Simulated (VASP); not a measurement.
# Cd (Im-3m) in VASP: a series of runs

Aim: see how the results for Cd move with the level of theory and the settings. Levels: PBE+D4, PBE+D3(BJ). Tasks: single point, relaxation of cell and atoms.

Program: VASP 6.6.1. These are calculated values, not measurements. Logs are shortened: lines on timing, memory, paths and dates and some standing lists are left out, and cuts for length are marked.

## Step 1: The cell of the first run

The structure is cubic, space group Im-3m (No. 229). Conventional cell: a = 3.526 Å, b = 3.526 Å, c = 3.526 Å, α = 90.00°, β = 90.00°, γ = 90.00°. Cd (site symmetry m-3m) has 14 Cd at 3.05 to 3.53 Å within 4.0 Å.

This isn't the form of Cd at room conditions, which is hcp.

## Step 2: Single point, PBE+D4

INCAR reads:

```
ALGO = Fast ; EDIFF = 1E-6
ENCUT = 520 ; GGA = PE
ISIF = 2 ; ISMEAR = -1
IVDW = 13 ; LASPH = T
LCHARG = F ; LREAL = F
LWAVE = F ; NBANDS = 12
NELM = 100 ; PREC = Accurate
SIGMA = 0.05
```

KPOINTS reads:

```
k-points
0
Gamma
  10 10 10
```

POSCAR reads:

```
Cd
1.0
   -1.7627745954      1.7627745954      1.7627745954
    1.7627745954     -1.7627745954      1.7627745954
    1.7627745954      1.7627745954     -1.7627745954
Cd
1
Direct
    0.0000000000      0.0000000000      0.0000000000
```

Potentials or basis: VASP PAW PBE potentials, release 64 (Cd).

Started as:

```
$ cat potpaw_PBE.64/Cd/POTCAR > POTCAR
$ mpirun -np 1 vasp_std > vasp.out
```

OUTCAR:

```text
EDIFF = 1E-6
   ENCUT = 520
   GGA = PE
   ISIF = 2
   ISMEAR = -1
   IVDW = 13
   LASPH = T
   LREAL = F
   NELM = 100
   PREC = Accurate

 ion  position               nearest neighbor table
   1  0.000  0.000  0.000-

  LATTYP: Found a body centered cubic cell.
 ALAT       =     3.5255491908

  Lattice vectors:

 A1 = (  -1.7627745954,   1.7627745954,   1.7627745954)
 A2 = (   1.7627745954,  -1.7627745954,   1.7627745954)
 A3 = (   1.7627745954,   1.7627745954,  -1.7627745954)

Analysis of symmetry for initial positions (statically):
=====================================================================
 Subroutine PRICEL returns:
 Original cell was already a primitive cell.

 Routine SETGRP: Setting up the symmetry group for a
 body centered cubic supercell.

 Subroutine GETGRP returns: Found 48 space group operations
 (whereof 48 operations were pure point group operations)
 out of a pool of 48 trial point group operations.

The static configuration has the point symmetry O_h .

Analysis of symmetry for dynamics (positions and initial velocities):
=====================================================================
 Subroutine PRICEL returns:
 Original cell was already a primitive cell.

 Routine SETGRP: Setting up the symmetry group for a
 body centered cubic supercell.

 Subroutine GETGRP returns: Found 48 space group operations
 (whereof 48 operations were pure point group operations)
 out of a pool of 48 trial point group operations.

The dynamic configuration has the point symmetry O_h .

 Subroutine INISYM returns: Found 48 space group operations
 (whereof 48 operations are pure point group operations),
 and found     1 'primitive' translations

----------------------------------------------------------------------------------------

                                     Primitive cell

  volume of cell :      21.9104

  direct lattice vectors                    reciprocal lattice vectors
    -1.762774595  1.762774595  1.762774595     0.000000000  0.283643752  0.283643752
     1.762774595 -1.762774595  1.762774595     0.283643752  0.000000000  0.283643752
     1.762774595  1.762774595 -1.762774595     0.283643752  0.283643752  0.000000000

  length of vectors
     3.053215162  3.053215162  3.053215162     0.401132841  0.401132841  0.401132841

  position of ions in fractional coordinates (direct lattice)
     0.000000000  0.000000000  0.000000000

  ion indices of the primitive-cell ions
[... 80 lines left out ...]
   ISIF   =      2    stress and relaxation
   ISYM   =      2    0-nonsym 1-usesym 2-fastsym
   POTIM  = 0.5000    time-step for ionic-motion
   TEBEG  =    0.0;   TEEND  =   0.0 temperature during run
   PSTRESS=    0.0 pullay stress
   NELECT =      12.0000    total number of electrons
   NUPDOWN=      -1.0000    fix difference up-down
   EMIN   =  10.00;   EMAX   =-10.00  energy-range for DOS
   EFERMI =   0.00;   METHOD = LEGACY
   ISMEAR =    -1;   SIGMA  =   0.05  broadening in eV -4-tet -1-fermi 0-gaus
   EFERMI_NEDOS =   21; number of points for ismear=-14 and -15
   IALGO  =     68    algorithm
   IMIX   =      4    mixing-type and parameters
     AMIX     =   0.40;   BMIX     =  1.00
     AMIX_MAG =   1.60;   BMIX_MAG =  1.00
  volume/ion in A,a.u.               =      21.91       147.86
  Fermi-wavevector in a.u.,A,eV,Ry     =   1.339425  2.531147 24.409666  1.794060
  Thomas-Fermi vector in A             =   2.467818
   LORBIT       =      0    0 simple, 1 ext, 2 COOP (PROOUT), +10 PAW based schemes
   GGA     = PE    functional components
   LHFCALC =     F    Hartree Fock is set to
   AEXX    =    0.0000 exact exchange contribution
   IVDW    =    13    specifies the selected vdW correction
   LEPSILON=     F    determine dielectric tensor
   LRPA    =     F    only Hartree local field effects (RPA)
 non-spin polarized calculation
 RMM-DIIS sequential band-by-band and
  energy-cutoff  :      520.00
  volume of cell :       21.91
 maximum number of plane-waves:       606
   NGX = 11   NGY = 11   NGZ = 11

 number of electron      11.9999996 magnetization

 Free energy of the ion-electron system (eV)
  ---------------------------------------------------
  ext. energy  EPLUGINS =         0.00000000
  ---------------------------------------------------
  free energy    TOTEN  =        -0.68260922 eV

  energy without entropy =       -0.67738562  energy(sigma->0) =       -0.67999742

 E-fermi :   3.0388     XC(G=0): -10.9690

 val. band max:        3.0193208163   @ k =  -0.4000   0.4000   0.4000
 cond. band min:       3.0462920860   @ k =  -0.4000  -0.4000   0.1000
 fundamental gap:      0.0269712696
 Fermi energy:         3.0388218589

 k-point     1 :       0.0000    0.0000    0.0000
  band No.  band energies     occupation
      1      -6.3981      2.00000
      2      -6.3981      2.00000
      3      -6.3981      2.00000
      4      -5.9431      2.00000
      5      -5.7522      2.00000
      6      -5.7522      2.00000
      7      18.3939      0.00000
      8      18.3939      0.00000
      9      18.3939      0.00000
     10      19.2470      0.00000
     11      19.2470      0.00000
     12      19.2470      0.00000
[... 331 lines left out ...]
 k-point    24 :      -0.3000    0.3000    0.1000
  band No.  band energies     occupation
      1      -6.5284      2.00000
      2      -6.5140      2.00000
      3      -5.9596      2.00000
      4      -5.8080      2.00000
      5      -5.7333      2.00000
      6      -2.9789      2.00000
      7       8.1863      0.00000
      8      12.6365      0.00000
      9      13.3702      0.00000
     10      17.5932      0.00000
     11      18.5352      0.00000
     12      19.4861      0.00000

 [... further k-points ...]

------------------------ aborting loop because EDIFF is reached ----------------------------------------

  DFT-D4 for vdW energy calculation

  Edisp (eV):   -0.40140

  FORCE on cell =-STRESS in cart. coord.  units (eV):
  Direction    XX          YY          ZZ          XY          YZ          ZX
  --------------------------------------------------------------------------------------
  -------------------------------------------------------------------------------------
  Total       0.05283     0.05283     0.05283     0.00000    -0.00000    -0.00000
  in kB       3.86295     3.86295     3.86295     0.00000    -0.00000    -0.00000
  external pressure =        3.86 kB  Pullay stress =        0.00 kB

 VOLUME and BASIS-vectors are now :
 -----------------------------------------------------------------------------
  energy-cutoff  :      520.00
  volume of cell :       21.91
      direct lattice vectors                 reciprocal lattice vectors
    -1.762774595  1.762774595  1.762774595     0.000000000  0.283643752  0.283643752
     1.762774595 -1.762774595  1.762774595     0.283643752  0.000000000  0.283643752
     1.762774595  1.762774595 -1.762774595     0.283643752  0.283643752  0.000000000

 POSITION                                       TOTAL-FORCE (eV/Angst)
 -----------------------------------------------------------------------------------
      0.00000      0.00000      0.00000        -0.000000      0.000000      0.000000
 -----------------------------------------------------------------------------------
    total drift:                                0.000000      0.000000      0.000000

  FREE ENERGIE OF THE ION-ELECTRON SYSTEM (eV)
  ---------------------------------------------------
  free  energy   TOTEN  =        -1.0840094245 eV

  energy  without entropy=       -1.0787858258  energy(sigma->0) =       -1.08139763
```

stdout:

```text
POSCAR found type information on POSCAR Cd
 POSCAR found :  1 types and       1 ions
 scaLAPACK will be used
 LDA part: xc-table for (Slater+PW92), standard interpolation
 POSCAR, INCAR and KPOINTS ok, starting setup
 FFT: planning ... GRIDC
 FFT: planning ... GRID_SOFT
 FFT: planning ... GRID
 WAVECAR not read
 entering main loop
```

Wall time 5.3 s (1 thread of Intel Xeon Platinum 8488C (Sapphire Rapids), shared host); peak memory 0.14 GiB.

Results:

- Free energy: -1.0840 eV
- Pressure: 0.4 GPa
- Band gap on the k mesh: zero (bands 6 and 7 overlap by 4.35 eV)
- Dispersion energy per atom: -0.401 eV

Levels at points of the mesh, in eV from the Fermi level:
| k point | band 4 | band 5 | band 6 | band 7 | band 8 | band 9 |
| --- | --- | --- | --- | --- | --- | --- |
| (0.00, 0.00, 0.00) | -8.98 | -8.79 | -8.79 | 15.36 | 15.36 | 15.36 |
| (0.50, 0.00, 0.00) | -8.76 | -8.35 | -2.28 | -1.07 | 9.24 | 9.89 |
| (0.50, 0.50, 0.50) | -8.46 | -8.46 | 3.28 | 3.28 | 3.28 | 5.66 |

## Step 3: Single point, PBE+D3(BJ)

This run uses another cell than the first one, of 22.72 Å³/atom.

INCAR reads:

```
PREC     = Accurate       # precision mode
ENCUT    = 520            # plane-wave cutoff, eV
EDIFF    = 1E-6           # SCF threshold, eV
ISMEAR   = -1             # smearing method
SIGMA    = 0.05           # smearing width, eV
LREAL    = F              # projectors in reciprocal space
LASPH    = T              # aspherical terms in the spheres
NELM     = 60             # most SCF steps
ALGO     = Normal         # electronic algorithm
ISIF     = 2              # what is computed and relaxed
LWAVE    = F              # write WAVECAR
LCHARG   = F              # write CHGCAR
GGA      = PE             # functional
IVDW     = 12             # dispersion correction
NBANDS   = 12             # bands
```

KPOINTS reads:

```
Automatic mesh
0
Gamma
  10 10 10
```

POSCAR reads:

```
Cd
1.0
   -1.7843220000      1.7843220000      1.7843220000
    1.7843220000     -1.7843220000      1.7843220000
    1.7843220000      1.7843220000     -1.7843220000
Cd
1
Direct
    0.0000000000      0.0000000000      0.0000000000
```

Potentials or basis: VASP PAW PBE potentials, release 64 (Cd).

Started as:

```
$ cat potpaw_PBE.64/Cd/POTCAR > POTCAR
$ mpirun -np 1 vasp_std > vasp.out
```

It took 5 s on 1 thread of Intel Xeon Platinum 8488C (Sapphire Rapids), shared host; peak memory 0.15 GiB.

Results (log left out):

```yaml
Free_energy: -1.1145 eV
Pressure: -1.6 GPa
Band_gap_on_the_k_mesh: zero (bands 6 and 7 overlap by 4.38 eV)
Dispersion_energy_per_atom: -0.421 eV
```

Levels at points of the mesh, in eV from the Fermi level:
```
           k point  band 3  band 4  band 5  band 6  band 7  band 8  band 9  band 10
(0.00, 0.00, 0.00)   -9.31   -8.71   -8.71   -8.69   15.21   15.21   15.21    15.71
(0.50, 0.00, 0.00)   -8.74   -8.69   -8.30   -2.12   -1.11    9.03    9.76    13.26
(0.50, 0.50, 0.50)   -8.40   -8.40   -8.40    3.27    3.27    3.27    5.34     7.76
```

Caveat: three body term missing.

[end of part 1 of 2]

The gap in the log of VASP goes by the Fermi energy; the results here count the filled bands.